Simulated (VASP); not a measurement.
## Mn3Si: single point with LDA

Crystal: Mn3Si.

```
CELL_PARAMETERS angstrom
0.00000 2.86100 2.86100
2.86100 0.00000 2.86100
2.86100 2.86100 0.00000
ATOMIC_POSITIONS crystal
Mn 0.50000 0.50000 0.50000
Mn 0.25000 0.25000 0.25000
Mn 0.75000 0.75000 0.75000
Si 0.00000 0.00000 0.00000
```

```json
{
 "Program": "VASP 6.6.1",
 "Task": "single point",
 "Functional": "LDA",
 "Potentials or basis": "VASP PAW LDA potentials, release 64 (Mn_pv, Si)",
 "Cutoff": "520 eV",
 "k mesh": "10 × 10 × 10",
 "Occupations": "fermi-dirac, width 0.05 eV",
 "Spin": "collinear spin, ferrimagnetic start",
 "Starting moments": "[3.132, -0.886, -0.886, 0.0] μB",
 "Fixed moment": "1.36 μB"
}
```

- Pressure: -24.6 GPa
- Net moment: 1.36 μB per cell
- Site moments: Mn +2.23, -0.47 (each value once); Si +0.03 μB
- Valence electrons inside the program's atomic spheres: Mn 11.82, 11.92 (each value once); Si 1.62

It took 69 s on 1 thread of Intel(R) Xeon(R) 6975P-C (Granite Rapids), on a shared host, peak memory 0.22 GiB.

Caveat: the cell stands under tension; the total moment is fixed, so each spin has its own Fermi level and the state may be an excited one.
